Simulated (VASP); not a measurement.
# GdTiO (P4/mmm) in VASP: single point with PBE

Aim: the single point of GdTiO with PBE.

All numbers are computed with VASP 6.6.1; they aren't measurements. Logs are shortened: lines on timing, memory, paths and dates and some standing lists are left out, and cuts for length are marked.

## Step 1: The cell of the first run

It takes space group P4/mmm (No. 123, tetragonal). Conventional cell: a = 3.511 Å, b = 3.511 Å, c = 4.027 Å, α = 90.00°, β = 90.00°, γ = 90.00°. Within 3.3 Å of Gd (site symmetry 4/mmm) lie 4 O at 2.48 Å and 8 Ti at 3.20 Å. Ti (site symmetry 4/mmm) has 2 O at 2.01 Å within 2.7 Å. Within 2.7 Å of O (site symmetry 4/mmm) lie 2 Ti at 2.01 Å and 4 Gd at 2.48 Å.

## Step 2: Single point, PBE, collinear spin, ferromagnetic start

INCAR

```
  ALGO = Normal
  EDIFF = 1E-7
  ENCUT = 520
  GGA = PE
  ISIF = 2
  ISMEAR = 0
  ISPIN = 2
  LASPH = True
  LCHARG = False
  LMAXMIX = 6
  LORBIT = 11
  LREAL = False
  LWAVE = False
  MAGMOM = 7.51 0 0
  NBANDS = 29
  NELM = 150
  PREC = Accurate
  SIGMA = 0.1
```

KPOINTS

```
k-points
0
Gamma
  14 14 12
```

POSCAR

```
GdTiO
1.0
    3.5114688347      0.0000000000      0.0000000000
    0.0000000000      3.5114688347      0.0000000000
    0.0000000000      0.0000000000      4.0269013085
Gd Ti O
1 1 1
Direct
    0.0000000000      0.0000000000      0.0000000000
    0.5000000000      0.5000000000      0.5000000000
    0.5000000000      0.5000000000      0.0000000000
```

Potentials or basis: VASP PAW PBE potentials, release 64 (Gd, Ti_sv, O).

The run is started by

```
$ cat potpaw_PBE.64/Gd/POTCAR potpaw_PBE.64/Ti_sv/POTCAR potpaw_PBE.64/O/POTCAR > POTCAR
$ mpirun -np 1 vasp_std > vasp.out
```

OUTCAR:

```text
EDIFF = 1E-7
   ENCUT = 520
   GGA = PE
   ISIF = 2
   ISMEAR = 0
   ISPIN = 2
   LASPH = True
   LORBIT = 11
   LREAL = False
   NELM = 150
   PREC = Accurate

 ion  position               nearest neighbor table
   1  0.000  0.000  0.000-   3 2.48   3 2.48   3 2.48   3 2.48   2 3.20   2 3.20   2 3.20   2 3.20
                             2 3.20   2 3.20   2 3.20   2 3.20
   2  0.500  0.500  0.500-   3 2.01   3 2.01   1 3.20   1 3.20   1 3.20   1 3.20   1 3.20   1 3.20
                             1 3.20   1 3.20
   3  0.500  0.500  0.000-   2 2.01   2 2.01   1 2.48   1 2.48   1 2.48   1 2.48

  LATTYP: Found a simple tetragonal cell.
 ALAT       =     3.5114688347
 C/A-ratio  =     1.1467854331

  Lattice vectors:

 A1 = (   3.5114688347,   0.0000000000,   0.0000000000)
 A2 = (   0.0000000000,   3.5114688347,   0.0000000000)
 A3 = (   0.0000000000,   0.0000000000,   4.0269013085)

Analysis of symmetry for initial positions (statically):
=====================================================================
 Subroutine PRICEL returns:
 Original cell was already a primitive cell.

 Routine SETGRP: Setting up the symmetry group for a
 simple tetragonal supercell.

 Subroutine GETGRP returns: Found 16 space group operations
 (whereof 16 operations were pure point group operations)
 out of a pool of 16 trial point group operations.

The static configuration has the point symmetry D_4h.

Analysis of symmetry for dynamics (positions and initial velocities):
=====================================================================
 Subroutine PRICEL returns:
 Original cell was already a primitive cell.

 Routine SETGRP: Setting up the symmetry group for a
 simple tetragonal supercell.

 Subroutine GETGRP returns: Found 16 space group operations
 (whereof 16 operations were pure point group operations)
 out of a pool of 16 trial point group operations.

The dynamic configuration has the point symmetry D_4h.

Analysis of structural, dynamic, and magnetic symmetry:
=====================================================================
 Subroutine PRICEL returns:
 Original cell was already a primitive cell.

 Routine SETGRP: Setting up the symmetry group for a
 simple tetragonal supercell.

 Subroutine GETGRP returns: Found 16 space group operations
 (whereof 16 operations were pure point group operations)
 out of a pool of 16 trial point group operations.

[... 121 lines left out ...]
     AMIX     =   0.40;   BMIX     =  1.00
     AMIX_MAG =   1.60;   BMIX_MAG =  1.00
  volume/ion in A,a.u.               =      16.55       111.69
  Fermi-wavevector in a.u.,A,eV,Ry     =   1.470707  2.779233 29.429112  2.162979
  Thomas-Fermi vector in A             =   2.585931
   LORBIT       =     11    0 simple, 1 ext, 2 COOP (PROOUT), +10 PAW based schemes
   GGA     = PE    functional components
   LHFCALC =     F    Hartree Fock is set to
   AEXX    =    0.0000 exact exchange contribution
   IVDW    =     0    specifies the selected vdW correction
   LEPSILON=     F    determine dielectric tensor
   LRPA    =     F    only Hartree local field effects (RPA)
 spin polarized calculation
 Gauss-broadening in eV      SIGMA  =   0.10
  energy-cutoff  :      520.00
  volume of cell :       49.65
 maximum number of plane-waves:      1367
 NGX is ok and might be reduce to    28
   NGX = 13   NGY = 13   NGZ = 15

 number of electron      35.9999979 magnetization       6.9737734

 Free energy of the ion-electron system (eV)
  ---------------------------------------------------
  ext. energy  EPLUGINS =         0.00000000
  ---------------------------------------------------
  free energy    TOTEN  =       -29.98354391 eV

  energy without entropy =      -29.97034146  energy(sigma->0) =      -29.97694269

 E-fermi :   6.2441     XC(G=0): -11.3944

 val. band max:        6.2375830927   @ k =   0.2143   0.0000   0.0000
 cond. band min:       6.2484421967   @ k =   0.2857   0.2857   0.4167
 fundamental gap:      0.0108591040
 Fermi energy:         6.2440971103

 spin component 1

 k-point     1 :       0.0000    0.0000    0.0000
  band No.  band energies     occupation
      1     -51.0168      1.00000
      2     -38.6572      1.00000
      3     -27.5048      1.00000
      4     -27.1713      1.00000
      5     -27.1713      1.00000
      6     -16.0167      1.00000
[... 757 lines left out ...]
     28       9.9325      0.00000
     29      10.7512      0.00000

 [... further k-points ...]

 spin component 2

 k-point     1 :       0.0000    0.0000    0.0000
  band No.  band energies     occupation
      1     -51.0599      1.00000
      2     -35.5562      1.00000
      3     -27.5743      1.00000
      4     -27.2004      1.00000
      5     -27.2004      1.00000
      6     -14.3755      1.00000
[... 757 lines left out ...]
     28      10.3261      0.00000
     29      11.4569      0.00000

 [... further k-points ...]
[... 5 lines left out ...]
  --------------------------------------------------------------------------------------
  -------------------------------------------------------------------------------------
  Total        0.0062969      0.0062969      0.1362370      0.0000000      0.0000000      0.0000000
  in kB        0.2031839      0.2031839      4.3959927      0.0000000      0.0000000      0.0000000
  external PRESSURE =       1.6007868 kB  Pullay stress =       0.0000000 kB

 VOLUME and BASIS-vectors are now :
 -----------------------------------------------------------------------------
  energy-cutoff  :      520.00
  volume of cell :       49.65
      direct lattice vectors                 reciprocal lattice vectors
     3.511468835  0.000000000  0.000000000     0.284781112  0.000000000  0.000000000
     0.000000000  3.511468835  0.000000000     0.000000000  0.284781112  0.000000000
     0.000000000  0.000000000  4.026901309     0.000000000  0.000000000  0.248329900

 POSITION                                       TOTAL-FORCE (eV/Angst)
 -----------------------------------------------------------------------------------
      0.00000      0.00000      0.00000         0.000000      0.000000      0.000000
      1.75573      1.75573      2.01345         0.000000      0.000000      0.000000
      1.75573      1.75573      0.00000         0.000000      0.000000      0.000000
 -----------------------------------------------------------------------------------
    total drift:                                0.000000      0.000000      0.000000

  FREE ENERGIE OF THE ION-ELECTRON SYSTEM (eV)
  ---------------------------------------------------
  free  energy   TOTEN  =       -29.9835439097 eV

  energy  without entropy=      -29.9703414646  energy(sigma->0) =      -29.97694269

 total charge

# of ion       s       p       d       f       tot
--------------------------------------------------
    1        2.033   5.608   0.609   7.035  15.284
    2        2.201   6.132   1.891   0.000  10.224
    3        1.561   3.475   0.000   0.000   5.036
--------------------------------------------------
tot          5.794  15.215   2.500   7.035  30.544

 magnetization (x)

# of ion       s       p       d       f       tot
--------------------------------------------------
    1       -0.004  -0.080   0.088   6.764   6.769
    2       -0.005   0.002  -0.041   0.000  -0.044
    3       -0.001  -0.016   0.000   0.000  -0.017
--------------------------------------------------
tot         -0.010  -0.094   0.047   6.764   6.708
```

Wall time 9.7 min (1 thread of AMD EPYC 9R45 (Zen 5), shared host); peak memory 0.65 GiB.

Results:

```yaml
Free_energy: -29.9835 eV
Pressure: 0.2 GPa
Net_moment: 6.97 μB per cell
Site_moments: Gd +6.77; Ti -0.04; O -0.02 μB
Valence_electrons_inside_the_program's_atomic_spheres: Gd 15.28; Ti 10.22; O 5.04
```

Caveat: spin-orbit coupling is left out, which moves the levels of the heavy elements; a cell with one magnetic atom can't hold antiferromagnetic order, which such compounds often take; without U or exact exchange the f levels are misplaced, which can close gaps and shift moments and volumes. With open d or f shells a metallic result of PBE can be an artefact of self-interaction; +U or a hybrid may open a gap.
